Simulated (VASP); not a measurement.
# SiC (Imm2) in VASP: relaxation of the atoms with PBEsol

Aim: the relaxation of the atoms of SiC with PBEsol.

Everything below comes from runs of VASP 6.6.1. Logs are shortened: lines on timing, memory, paths and dates and some standing lists are left out, and cuts for length are marked.

### 1 The cell of the first run

Symmetry: Imm2, No. 44, orthorhombic system. Conventional cell: a = 3.050 Å, b = 3.099 Å, c = 4.313 Å, α = 90.00°, β = 90.00°, γ = 90.00°. Within 2.5 Å of Si (site symmetry mm2) lie 4 C at 1.87 to 1.89 Å. C (site symmetry mm2) has 4 Si at 1.87 to 1.89 Å within 2.5 Å.

### 2 Relaxation of the atoms, PBEsol (strained cell)

Contents of INCAR:

```
SYSTEM = SiC
ALGO = Normal
EDIFF = 1E-7
EDIFFG = -0.002
ENCUT = 520
GGA = PS
GGA_COMPAT = .False.
IBRION = 2
ISIF = 2
ISMEAR = 0
LASPH = .True.
LCHARG = .False.
LREAL = .False.
LWAVE = .False.
NELM = 120
NELMIN = 4
NSW = 60
PREC = Accurate
SIGMA = 0.02
```

Contents of KPOINTS:

```
k-points
0
Gamma
  10 10 10
  0 0 0
```

Contents of POSCAR:

```
SiC
1.0
    0.0174276611      2.1741007197      2.1566730586
    2.1741007197      0.0174276611      2.1566730586
    2.1915283808      2.1915283808      0.0000000000
Si C
1 1
Direct
    0.0000000000      0.0000000000      0.0000000000
    0.2500000000      0.2500000000      0.2500000000
```

Potentials or basis: VASP PAW PBE potentials, release 64 (Si, C).

Launch:

```console
> cat potpaw_PBE.64/Si/POTCAR potpaw_PBE.64/C/POTCAR > POTCAR
> mpirun -np 1 vasp_std > vasp.out
```

OUTCAR:

```text
SYSTEM = SiC
   EDIFF = 1E-7
   EDIFFG = -0.002
   ENCUT = 520
   GGA = PS
   IBRION = 2
   ISIF = 2
   ISMEAR = 0
   LASPH = .True.
   LREAL = .False.
   NELM = 120
   NELMIN = 4
   NSW = 60
   PREC = Accurate

 ion  position               nearest neighbor table
   1  0.000  0.000  0.000-   2 1.87   2 1.87   2 1.89   2 1.89
   2  0.250  0.250  0.250-   1 1.87   1 1.87   1 1.89   1 1.89

  LATTYP: Found a body centered orthorhombic cell.
 ALAT       =     3.0499962891
 B/A-ratio  =     1.0161616162
 C/A-ratio  =     1.4142135624

  Lattice vectors:

 A1 = (   2.1741007197,   0.0174276611,  -2.1566730586)
 A2 = (  -2.1741007197,  -0.0174276611,  -2.1566730586)
 A3 = (   0.0174276611,   2.1741007197,   2.1566730586)

Analysis of symmetry for initial positions (statically):
=====================================================================
 Subroutine PRICEL returns:
 Original cell was already a primitive cell.

 Routine SETGRP: Setting up the symmetry group for a
 body centered orthorhombic supercell.

 Subroutine GETGRP returns: Found  4 space group operations
 (whereof  4 operations were pure point group operations)
 out of a pool of  8 trial point group operations.

The static configuration has the point symmetry C_2v.

Analysis of symmetry for dynamics (positions and initial velocities):
=====================================================================
 Subroutine PRICEL returns:
 Original cell was already a primitive cell.

 Routine SETGRP: Setting up the symmetry group for a
 body centered orthorhombic supercell.

 Subroutine GETGRP returns: Found  4 space group operations
 (whereof  4 operations were pure point group operations)
 out of a pool of  8 trial point group operations.

The dynamic configuration has the point symmetry C_2v.

 Subroutine INISYM returns: Found  4 space group operations
 (whereof  4 operations are pure point group operations),
 and found     1 'primitive' translations

----------------------------------------------------------------------------------------

                                     Primitive cell

  volume of cell :      20.3866

  direct lattice vectors                    reciprocal lattice vectors
     0.017427661  2.174100720  2.156673059    -0.231838571  0.231838571  0.231838571
     2.174100720  0.017427661  2.156673059     0.231838571 -0.231838571  0.231838571
     2.191528381  2.191528381  0.000000000     0.228151278  0.228151278 -0.231838571

  length of vectors
     3.062393891  3.062393891  3.099289158     0.401556184  0.401556184  0.397309871

  position of ions in fractional coordinates (direct lattice)
     0.000000000  0.000000000  0.000000000
     0.250000000  0.250000000  0.250000000

  ion indices of the primitive-cell ions
   primitive index   ion index
                 1           1
                 2           2

----------------------------------------------------------------------------------------

 KPOINTS: k-points

Automatic generation of k-mesh.
 Grid dimensions read from file:
 generate k-points for:   10   10   10

 Generating k-lattice:

  Cartesian coordinates                     Fractional coordinates (reciprocal lattice)
    -0.023183857  0.023183857  0.023183857     0.100000000  0.000000000  0.000000000
     0.023183857 -0.023183857  0.023183857     0.000000000  0.100000000  0.000000000
     0.022815128  0.022815128 -0.023183857     0.000000000  0.000000000  0.100000000

  Length of vectors
     0.040155618  0.040155618  0.039730987

  Shift w.r.t. Gamma in fractional coordinates (k-lattice)
     0.000000000  0.000000000  0.000000000

 Subroutine IBZKPT returns following result:
 ===========================================

 Found    171 irreducible k-points:

 Following reciprocal coordinates:
            Coordinates               Weight
  0.000000  0.000000  0.000000      1.000000
  0.100000 -0.000000  0.000000      4.000000
  0.200000 -0.000000  0.000000      4.000000
  0.300000  0.000000  0.000000      4.000000
  0.400000  0.000000  0.000000      4.000000
  0.500000  0.000000  0.000000      2.000000
[... 16 lines left out ...]
  0.300000  0.300000  0.000000      2.000000
  0.400000  0.300000  0.000000      4.000000
 [... further k-points ...]
   k-points           NKPTS =    171   k-points in BZ     NKDIM =    171   number of bands    NBANDS=      8
   number of dos      NEDOS =    301   number of ions     NIONS =      2
   total plane-waves  NPLWV =  13824
   dimension x,y,z NGX =    24 NGY =   24 NGZ =   24
   dimension x,y,z NGXF=    48 NGYF=   48 NGZF=   48
   ions per type =               1   1
   NGX,Y,Z   is equivalent  to a cutoff of  13.03, 13.03, 12.87 a.u.
   NGXF,Y,Z  is equivalent  to a cutoff of  26.06, 26.06, 25.75 a.u.
 SYSTEM =  SiC
   PREC   = accura    normal or accurate (medium, high low for compatibility)
   ISTART =      0    job   : 0-new  1-cont  2-samecut
   ICHARG =      2    charge: 1-file 2-atom 10-const
   ISPIN  =      1    spin polarized calculation?
   LNONCOLLINEAR =      F non collinear calculations
   LSORBIT =      F    spin-orbit coupling
   LASPH  =      T    aspherical Exc in radial PAW
   ENCUT  =  520.0 eV  38.22 Ry    6.18 a.u.   5.69  5.69  5.76*2*pi/ulx,y,z
   NELM   =    120;   NELMIN=  4; NELMDL= -5     # of ELM steps
   EDIFF  = 0.1E-06   stopping-criterion for ELM
   LREAL  =      F    real-space projection
   EDIFFG = -.2E-02   stopping-criterion for IOM
   NSW    =     60    number of steps for IOM
   IBRION =      2    ionic relax: 0-MD 1-quasi-New 2-CG
   NFREE  =      1    steps in history (QN), initial steepest desc. (CG)
   ISIF   =      2    stress and relaxation
   ISYM   =      2    0-nonsym 1-usesym 2-fastsym
   POTIM  = 0.5000    time-step for ionic-motion
   TEBEG  =    0.0;   TEEND  =   0.0 temperature during run
   PSTRESS=    0.0 pullay stress
   NELECT =       8.0000    total number of electrons
   NUPDOWN=      -1.0000    fix difference up-down
   EMIN   =  10.00;   EMAX   =-10.00  energy-range for DOS
   EFERMI =   0.00;   METHOD = LEGACY
   ISMEAR =     0;   SIGMA  =   0.02  broadening in eV -4-tet -1-fermi 0-gaus
   EFERMI_NEDOS =   21; number of points for ismear=-14 and -15
   IALGO  =     38    algorithm
   IMIX   =      4    mixing-type and parameters
     AMIX     =   0.40;   BMIX     =  1.00
     AMIX_MAG =   1.60;   BMIX_MAG =  1.00
  volume/ion in A,a.u.               =      10.19        68.79
  Fermi-wavevector in a.u.,A,eV,Ry     =   1.198550  2.264932 19.545078  1.436523
  Thomas-Fermi vector in A             =   2.334436
   LORBIT       =      0    0 simple, 1 ext, 2 COOP (PROOUT), +10 PAW based schemes
   GGA     = PS    functional components
   LHFCALC =     F    Hartree Fock is set to
   AEXX    =    0.0000 exact exchange contribution
   IVDW    =     0    specifies the selected vdW correction
   LEPSILON=     F    determine dielectric tensor
   LRPA    =     F    only Hartree local field effects (RPA)
 conjugate gradient relaxation of ions
 non-spin polarized calculation
 Gauss-broadening in eV      SIGMA  =   0.02
  energy-cutoff  :      520.00
  volume of cell :       20.39
 maximum number of plane-waves:       560
   NGX = 11   NGY = 11   NGZ = 11

--------------------------------------- Ionic step        1  -------------------------------------------

 number of electron       8.0000000 magnetization

 Free energy of the ion-electron system (eV)
  ---------------------------------------------------
  ext. energy  EPLUGINS =         0.00000000
  ---------------------------------------------------
  free energy    TOTEN  =       -15.90607967 eV

  energy without entropy =      -15.90607967  energy(sigma->0) =      -15.90607967

------------------------ aborting loop because EDIFF is reached ----------------------------------------

  FORCE on cell =-STRESS in cart. coord.  units (eV):
  Direction    XX          YY          ZZ          XY          YZ          ZX
  --------------------------------------------------------------------------------------
  -------------------------------------------------------------------------------------
  Total        0.3783892      0.3783892      0.6251971     -0.5771888      0.0000000      0.0000000
  in kB       29.7374380     29.7374380     49.1339650    -45.3610172      0.0000000      0.0000000
  external PRESSURE =      36.2029470 kB  Pullay stress =       0.0000000 kB
[... 57 lines left out ...]
  energy  without entropy=      -15.9061804922  energy(sigma->0) =      -15.90618049

--------------------------------------- Ionic step        3  -------------------------------------------

 number of electron       8.0000000 magnetization

 Free energy of the ion-electron system (eV)
  ---------------------------------------------------
  ext. energy  EPLUGINS =         0.00000000
  ---------------------------------------------------
  free energy    TOTEN  =       -15.90665226 eV

  energy without entropy =      -15.90665226  energy(sigma->0) =      -15.90665226

 E-fermi :   8.4665     XC(G=0): -11.5692

 val. band max:        8.2912970705   @ k =   0.0000   0.0000   0.0000
 cond. band min:       9.3824960523   @ k =   0.5000   0.5000   0.0000
 fundamental gap:      1.0911989818
 Fermi energy:         8.4665033015

 k-point     1 :       0.0000    0.0000    0.0000
  band No.  band energies     occupation
      1      -7.3172      2.00000
      2       8.1258      2.00000
      3       8.2588      2.00000
      4       8.2913      2.00000
      5      14.5222      0.00000
      6      15.4072      0.00000
      7      15.6212      0.00000
      8      15.7501      0.00000
[... 243 lines left out ...]
 k-point    24 :       0.4000    0.3000    0.0000
  band No.  band energies     occupation
      1      -4.0864      2.00000
      2       2.6885      2.00000
      3       5.0822      2.00000
      4       5.3671      2.00000
      5      10.9039      0.00000
      6      13.7976      0.00000
      7      19.9651      0.00000
      8      20.1745      0.00000

 [... further k-points ...]

------------------------ aborting loop because EDIFF is reached ----------------------------------------

  FORCE on cell =-STRESS in cart. coord.  units (eV):
  Direction    XX          YY          ZZ          XY          YZ          ZX
  --------------------------------------------------------------------------------------
  -------------------------------------------------------------------------------------
  Total        0.3730042      0.3730042      0.6192769     -0.5058640      0.0000000      0.0000000
  in kB       29.3142377     29.3142377     48.6686989    -39.7556316      0.0000000      0.0000000
  external PRESSURE =      35.7657248 kB  Pullay stress =       0.0000000 kB
[... 17 lines left out ...]
  FREE ENERGIE OF THE ION-ELECTRON SYSTEM (eV)
  ---------------------------------------------------
  free  energy   TOTEN  =       -15.9066522572 eV

  energy  without entropy=      -15.9066522572  energy(sigma->0) =      -15.90665226

 reached required accuracy - stopping structural energy minimisation
```

It took 72 s on 1 thread of Oxide Virtual Turin-like, shared host; peak memory 0.12 GiB.

Results:

```
Free energy               : -15.9067 eV
Energy gained by relaxing : 0.3 meV/atom
Ionic steps               : 3
Pressure after relaxing   : 3.6 GPa
Band gap on the k mesh    : 1.09 eV (least direct gap 4.31 eV)
```

Step by step:
```csv
step,energy change (eV),largest force (eV/Å),pressure (GPa)
1,0.0000,0.1505,3.62
2,-0.0001,0.1365,3.55
3,-0.0006,0.0000,3.58
```

Final structure:
```yaml
crystal:
  lattice:
    - [0.01743, 2.17410, 2.15667]
    - [2.17410, 0.01743, 2.15667]
    - [2.19153, 2.19153, 0.00000]
  atoms:
    - { symbol: Si, position: [0.00088, 0.00088, 0.99912] }
    - { symbol: C, position: [0.24912, 0.24912, 0.25088] }
```

Levels at points of the mesh, in eV from the valence-band top:
```tsv
k point	band 1	band 2	band 3	band 4	band 5	band 6	band 7	band 8
(0.00, 0.00, 0.00)	-15.61	-0.17	-0.03	0.00	6.23	7.12	7.33	7.46
(0.50, 0.00, 0.00)	-11.89	-8.72	-1.26	-1.10	5.31	6.94	7.19	9.90
(0.50, 0.50, 0.00)	-10.43	-7.88	-3.51	-3.22	1.09	4.11	14.02	14.06
(0.00, 0.00, 0.50)	-12.00	-8.78	-1.09	-1.05	5.56	7.21	7.21	9.97
(0.50, 0.00, 0.50)	-10.49	-7.98	-3.28	-3.27	1.18	4.23	13.89	14.20
```

Caveat: the cell differs from its parent crystal (strained cell); the PAW data sets were made with another functional, which shifts forces and pressure a little. A k mesh can miss the band edges.
